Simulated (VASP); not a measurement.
# SrO (I4/mmm) in VASP: notebook

The runs below take SrO through single point, with LDA.

Program: VASP 6.6.1. These are calculated values, not measurements. Logs are shortened: lines on timing, memory, paths and dates and some standing lists are left out, and cuts for length are marked.

### 1 The cell of the first run

Symmetry: I4/mmm, No. 139, tetragonal system. The conventional cell has a = 3.545 Å, b = 3.545 Å, c = 5.095 Å, α = 90.00°, β = 90.00°, γ = 90.00°. Sr (site symmetry 4/mmm) has 6 O at 2.51 to 2.55 Å within 3.3 Å. O (site symmetry 4/mmm) has 6 Sr at 2.51 to 2.55 Å within 3.3 Å.

### 2 Single point, LDA (strained cell)

File INCAR:

```
ALGO = Normal
EDIFF = 1E-6
ENCUT = 600
GGA_COMPAT = False
ISIF = 2
ISMEAR = 0
LASPH = True
LCHARG = False
LREAL = False
LWAVE = False
NBANDS = 15
NELM = 120
PREC = Accurate
SIGMA = 0.02
```

File KPOINTS:

```
k-points
0
Gamma
  6 6 6
```

File POSCAR:

```
SrO
1.0
    0.0000000000      2.5070206759      2.5475381818
    2.5070206759      0.0000000000      2.5475381818
    2.5070206759      2.5070206759      0.0000000000
Sr O
1 1
Direct
    0.0000000000      0.0000000000      0.0000000000
    0.5000000000      0.5000000000      0.5000000000
```

Potentials or basis: VASP PAW LDA potentials, release 64 (Sr_sv, O).

Run with:

```console
> cat potpaw_LDA.64/Sr_sv/POTCAR potpaw_LDA.64/O/POTCAR > POTCAR
> mpirun -np 1 vasp_std > vasp.out
```

OUTCAR:

```text
EDIFF = 1E-6
   ENCUT = 600
   ISIF = 2
   ISMEAR = 0
   LASPH = True
   LREAL = False
   NELM = 120
   PREC = Accurate

 ion  position               nearest neighbor table
   1  0.000  0.000  0.000-   2 2.51   2 2.51   2 2.51   2 2.51   2 2.55   2 2.55
   2  0.500  0.500  0.500-   1 2.51   1 2.51   1 2.51   1 2.51   1 2.55   1 2.55

  LATTYP: Found a body centered tetragonal cell.
 ALAT       =     3.5454626410
 C/A-ratio  =     1.4370695392

  Lattice vectors:

 A1 = (  -2.5070206759,   0.0000000000,   2.5475381818)
 A2 = (   2.5070206759,   0.0000000000,   2.5475381818)
 A3 = (   0.0000000000,   2.5070206759,  -2.5475381818)

Analysis of symmetry for initial positions (statically):
=====================================================================
 Subroutine PRICEL returns:
 Original cell was already a primitive cell.

 Routine SETGRP: Setting up the symmetry group for a
 body centered tetragonal supercell.

 Subroutine GETGRP returns: Found 16 space group operations
 (whereof 16 operations were pure point group operations)
 out of a pool of 16 trial point group operations.

The static configuration has the point symmetry D_4h.

Analysis of symmetry for dynamics (positions and initial velocities):
=====================================================================
 Subroutine PRICEL returns:
 Original cell was already a primitive cell.

 Routine SETGRP: Setting up the symmetry group for a
 body centered tetragonal supercell.

 Subroutine GETGRP returns: Found 16 space group operations
 (whereof 16 operations were pure point group operations)
 out of a pool of 16 trial point group operations.

The dynamic configuration has the point symmetry D_4h.

 Subroutine INISYM returns: Found 16 space group operations
 (whereof 16 operations are pure point group operations),
 and found     1 'primitive' translations

----------------------------------------------------------------------------------------

                                     Primitive cell

  volume of cell :      32.0233

  direct lattice vectors                    reciprocal lattice vectors
     0.000000000  2.507020676  2.547538182    -0.199439919  0.199439919  0.196267912
     2.507020676  0.000000000  2.547538182     0.199439919 -0.199439919  0.196267912
     2.507020676  2.507020676  0.000000000     0.199439919  0.199439919 -0.196267912

  length of vectors
     3.574227673  3.574227673  3.545462641     0.343618474  0.343618474  0.343618474

  position of ions in fractional coordinates (direct lattice)
     0.000000000  0.000000000  0.000000000
     0.500000000  0.500000000  0.500000000

  ion indices of the primitive-cell ions
   primitive index   ion index
                 1           1
                 2           2

----------------------------------------------------------------------------------------

 KPOINTS: k-points

Automatic generation of k-mesh.
 Grid dimensions read from file:
 generate k-points for:    6    6    6

 Generating k-lattice:

  Cartesian coordinates                     Fractional coordinates (reciprocal lattice)
    -0.033239986  0.033239986  0.032711319     0.166666667 -0.000000000  0.000000000
     0.033239986 -0.033239986  0.032711319    -0.000000000  0.166666667  0.000000000
     0.033239986  0.033239986 -0.032711319     0.000000000  0.000000000  0.166666667

  Length of vectors
     0.057269746  0.057269746  0.057269746

  Shift w.r.t. Gamma in fractional coordinates (k-lattice)
     0.000000000  0.000000000  0.000000000

 Subroutine IBZKPT returns following result:
 ===========================================

 Found     30 irreducible k-points:

 Following reciprocal coordinates:
            Coordinates               Weight
  0.000000  0.000000  0.000000      1.000000
  0.166667  0.000000  0.000000      8.000000
  0.333333  0.000000  0.000000      8.000000
  0.500000  0.000000  0.000000      4.000000
  0.166667  0.166667  0.000000      2.000000
  0.333333  0.166667  0.000000      8.000000
[... 16 lines left out ...]
  0.333333  0.000000  0.333333      4.000000
  0.500000 -0.000000  0.333333     16.000000
 [... further k-points ...]
   k-points           NKPTS =     30   k-points in BZ     NKDIM =     30   number of bands    NBANDS=     15
   number of dos      NEDOS =    301   number of ions     NIONS =      2
   total plane-waves  NPLWV =  25200
   dimension x,y,z NGX =    30 NGY =   30 NGZ =   28
   dimension x,y,z NGXF=    60 NGYF=   60 NGZF=   56
   ions per type =               1   1
   NGX,Y,Z   is equivalent  to a cutoff of  13.95, 13.95, 13.13 a.u.
   NGXF,Y,Z  is equivalent  to a cutoff of  27.91, 27.91, 26.26 a.u.
 SYSTEM =  unknown system
   PREC   = accura    normal or accurate (medium, high low for compatibility)
   ISTART =      0    job   : 0-new  1-cont  2-samecut
   ICHARG =      2    charge: 1-file 2-atom 10-const
   ISPIN  =      1    spin polarized calculation?
   LNONCOLLINEAR =      F non collinear calculations
   LSORBIT =      F    spin-orbit coupling
   LASPH  =      T    aspherical Exc in radial PAW
   ENCUT  =  600.0 eV  44.10 Ry    6.64 a.u.   7.14  7.14  7.08*2*pi/ulx,y,z
   NELM   =    120;   NELMIN=  2; NELMDL= -5     # of ELM steps
   EDIFF  = 0.1E-05   stopping-criterion for ELM
   LREAL  =      F    real-space projection
   EDIFFG = 0.1E-04   stopping-criterion for IOM
   NSW    =      0    number of steps for IOM
   IBRION =     -1    ionic relax: 0-MD 1-quasi-New 2-CG
   NFREE  =      0    steps in history (QN), initial steepest desc. (CG)
   ISIF   =      2    stress and relaxation
   ISYM   =      2    0-nonsym 1-usesym 2-fastsym
   POTIM  = 0.5000    time-step for ionic-motion
   TEBEG  =    0.0;   TEEND  =   0.0 temperature during run
   PSTRESS=    0.0 pullay stress
   NELECT =      16.0000    total number of electrons
   NUPDOWN=      -1.0000    fix difference up-down
   EMIN   =  10.00;   EMAX   =-10.00  energy-range for DOS
   EFERMI =   0.00;   METHOD = LEGACY
   ISMEAR =     0;   SIGMA  =   0.02  broadening in eV -4-tet -1-fermi 0-gaus
   EFERMI_NEDOS =   21; number of points for ismear=-14 and -15
   IALGO  =     38    algorithm
   IMIX   =      4    mixing-type and parameters
     AMIX     =   0.40;   BMIX     =  1.00
     AMIX_MAG =   1.60;   BMIX_MAG =  1.00
  volume/ion in A,a.u.               =      16.01       108.05
  Fermi-wavevector in a.u.,A,eV,Ry     =   1.299050  2.454849 22.960264  1.687532
  Thomas-Fermi vector in A             =   2.430339
   LORBIT       =      0    0 simple, 1 ext, 2 COOP (PROOUT), +10 PAW based schemes
   GGA     = CA    functional components
   LHFCALC =     F    Hartree Fock is set to
   AEXX    =    0.0000 exact exchange contribution
   IVDW    =     0    specifies the selected vdW correction
   LEPSILON=     F    determine dielectric tensor
   LRPA    =     F    only Hartree local field effects (RPA)
 non-spin polarized calculation
 Gauss-broadening in eV      SIGMA  =   0.02
  energy-cutoff  :      600.00
  volume of cell :       32.02
 maximum number of plane-waves:      1080
 NGX is ok and might be reduce to    30

 number of electron      15.9999997 magnetization

 Free energy of the ion-electron system (eV)
  ---------------------------------------------------
  ext. energy  EPLUGINS =         0.00000000
  ---------------------------------------------------
  free energy    TOTEN  =       -13.38082474 eV

  energy without entropy =      -13.38082474  energy(sigma->0) =      -13.38082474

 E-fermi :   1.7520     XC(G=0): -10.8094

 val. band max:        1.6672309287   @ k =   0.0000   0.0000   0.0000
 cond. band min:       4.6709800410   @ k =   0.5000   0.0000   0.5000
 fundamental gap:      3.0037491124
 Fermi energy:         1.7520026807

 k-point     1 :       0.0000    0.0000    0.0000
  band No.  band energies     occupation
      1     -30.2493      2.00000
      2     -13.1934      2.00000
      3     -11.9072      2.00000
      4     -11.9022      2.00000
      5     -11.9022      2.00000
      6       1.5963      2.00000
      7       1.6672      2.00000
      8       1.6672      2.00000
      9       5.8720      0.00000
     10       7.7817      0.00000
     11       7.9147      0.00000
     12       7.9147      0.00000
     13      10.1298      0.00000
     14      10.3504      0.00000
     15      14.3567      0.00000

 k-point     2 :       0.1667    0.0000    0.0000
  band No.  band energies     occupation
      1     -30.2030      2.00000
      2     -13.8305      2.00000
      3     -11.9352      2.00000
      4     -11.9225      2.00000
      5     -11.3720      2.00000
      6       0.8611      2.00000
      7       1.2526      2.00000
      8       1.2851      2.00000
      9       7.0734      0.00000
     10       7.6559      0.00000
     11       8.4188      0.00000
     12       8.4858      0.00000
     13      10.9049      0.00000
     14      11.1376      0.00000
     15      16.1696      0.00000

 k-point     3 :       0.3333    0.0000    0.0000
  band No.  band energies     occupation
      1     -30.1085      2.00000
      2     -14.6291      2.00000
      3     -11.9928      2.00000
      4     -11.9621      2.00000
      5     -10.7849      2.00000
      6      -0.2587      2.00000
      7       0.6283      2.00000
      8       0.6392      2.00000
      9       7.9082      0.00000
     10       9.2575      0.00000
     11       9.8612      0.00000
     12       9.8908      0.00000
     13      12.6336      0.00000
     14      12.8682      0.00000
     15      18.1163      0.00000
[... 343 lines left out ...]
 k-point    23 :       0.3333    0.0000    0.3333
  band No.  band energies     occupation
      1     -30.0636      2.00000
      2     -14.0332      2.00000
      3     -12.2761      2.00000
      4     -12.2492      2.00000
      5     -11.7479      2.00000
      6       0.5116      2.00000
      7       1.4760      2.00000
      8       1.5640      2.00000
      9       5.2240      0.00000
     10       8.7615      0.00000
     11      11.6000      0.00000
     12      11.7383      0.00000
     13      11.7607      0.00000
     14      12.7407      0.00000
     15      19.0973      0.00000

 k-point    24 :       0.5000   -0.0000    0.3333
  band No.  band energies     occupation
      1     -30.0171      2.00000
      2     -14.0018      2.00000
      3     -12.6895      2.00000
      4     -12.2894      2.00000
      5     -11.7404      2.00000
      6       0.9274      2.00000
      7       1.1546      2.00000
      8       1.2837      2.00000
      9       5.5999      0.00000
     10       9.8950      0.00000
     11      11.0948      0.00000
     12      12.2107      0.00000
     13      12.8881      0.00000
     14      14.5423      0.00000
     15      16.0118      0.00000

 [... further k-points ...]

------------------------ aborting loop because EDIFF is reached ----------------------------------------

  FORCE on cell =-STRESS in cart. coord.  units (eV):
  Direction    XX          YY          ZZ          XY          YZ          ZX
  --------------------------------------------------------------------------------------
  -------------------------------------------------------------------------------------
  Total        0.6558596      0.6558596      0.0952920      0.0000000      0.0000000      0.0000000
  in kB       32.8136777     32.8136777      4.7676050      0.0000000      0.0000000      0.0000000
  external PRESSURE =      23.4649868 kB  Pullay stress =       0.0000000 kB

 VOLUME and BASIS-vectors are now :
 -----------------------------------------------------------------------------
  energy-cutoff  :      600.00
  volume of cell :       32.02
      direct lattice vectors                 reciprocal lattice vectors
     0.000000000  2.507020676  2.547538182    -0.199439919  0.199439919  0.196267912
     2.507020676  0.000000000  2.547538182     0.199439919 -0.199439919  0.196267912
     2.507020676  2.507020676  0.000000000     0.199439919  0.199439919 -0.196267912

 POSITION                                       TOTAL-FORCE (eV/Angst)
 -----------------------------------------------------------------------------------
      0.00000      0.00000      0.00000        -0.000000      0.000000      0.000000
      2.50702      2.50702      2.54754         0.000000     -0.000000     -0.000000
 -----------------------------------------------------------------------------------
    total drift:                                0.000000      0.000000      0.000000

  FREE ENERGIE OF THE ION-ELECTRON SYSTEM (eV)
  ---------------------------------------------------
  free  energy   TOTEN  =       -13.3808247387 eV

  energy  without entropy=      -13.3808247387  energy(sigma->0) =      -13.38082474
```

Wall time 23 s (1 thread of Intel Xeon (Emerald Rapids), shared host); peak memory 0.16 GiB.

What came out:

| Quantity | Value |
| --- | --- |
| Free energy | -13.3808 eV |
| Pressure | 2.3 GPa |
| Band gap on the k mesh | 3.00 eV (least direct gap 3.03 eV) |

Caveat: the cell differs from its parent crystal (strained cell).

### 3 Single point, LDA (strained cell)

File INCAR:

```
SYSTEM = SrO
PREC = Accurate
ENCUT = 600
EDIFF = 1E-6
ISMEAR = 0
SIGMA = 0.02
LREAL = .False.
LASPH = .True.
NELM = 120
ALGO = Normal
ISIF = 2
LWAVE = .False.
LCHARG = .True.
GGA = CA
LELF = .True.
LVHAR = .True.
NBANDS = 15
GGA_COMPAT = .False.
```

File KPOINTS:

```
Automatic mesh
0
Gamma
  6 6 6
  0 0 0
```

File POSCAR:

```
SrO
1.0
    0.0000000000      2.5070206759      2.5444779254
    2.5070206759      0.0000000000      2.5444779254
    2.5070206759      2.5070206759      0.0000000000
Sr O
1 1
Direct
    0.0000000000      0.0000000000      0.0000000000
    0.5000000000      0.5000000000      0.5000000000
```

Potentials or basis: VASP PAW LDA potentials, release 64 (Sr_sv, O).

Run with:

```console
> cat potpaw_LDA.64/Sr_sv/POTCAR potpaw_LDA.64/O/POTCAR > POTCAR
> mpirun -np 1 vasp_std > vasp.out
```

Wall time 19 s (1 thread of Intel Xeon (Emerald Rapids), shared host); peak memory 0.16 GiB.

The run converged. Its results:

| Quantity | Value |
| --- | --- |
| Free energy | -13.3806 eV |
| Pressure | 2.5 GPa |
| Band gap on the k mesh | 3.01 eV (least direct gap 3.03 eV) |

Stress tensor (GPa, compression positive):
```
3.35 0.00 0.00
0.00 3.35 0.00
0.00 0.00 0.73
```

Levels at points of the mesh, in eV from the valence-band top:
| k point | band 4 | band 5 | band 6 | band 7 | band 8 | band 9 | band 10 | band 11 | band 12 | band 13 |
| --- | --- | --- | --- | --- | --- | --- | --- | --- | --- | --- |
| (0.00, 0.00, 0.00) | -13.56 | -13.56 | -0.07 | 0.00 | 0.00 | 4.22 | 6.12 | 6.25 | 6.25 | 8.48 |
| (0.50, 0.00, 0.00) | -13.64 | -12.23 | -2.39 | -1.31 | -1.31 | 6.68 | 8.73 | 9.12 | 9.15 | 12.45 |
| (0.50, 0.50, 0.00) | -14.01 | -14.01 | -0.40 | -0.04 | -0.04 | 3.06 | 8.21 | 10.58 | 10.66 | 11.62 |
| (0.50, 0.00, 0.50) | -14.06 | -14.02 | -0.29 | -0.11 | -0.03 | 3.01 | 8.21 | 10.57 | 10.71 | 11.52 |

Caveat: the cell differs from its parent crystal (strained cell). A k mesh can miss the band edges.
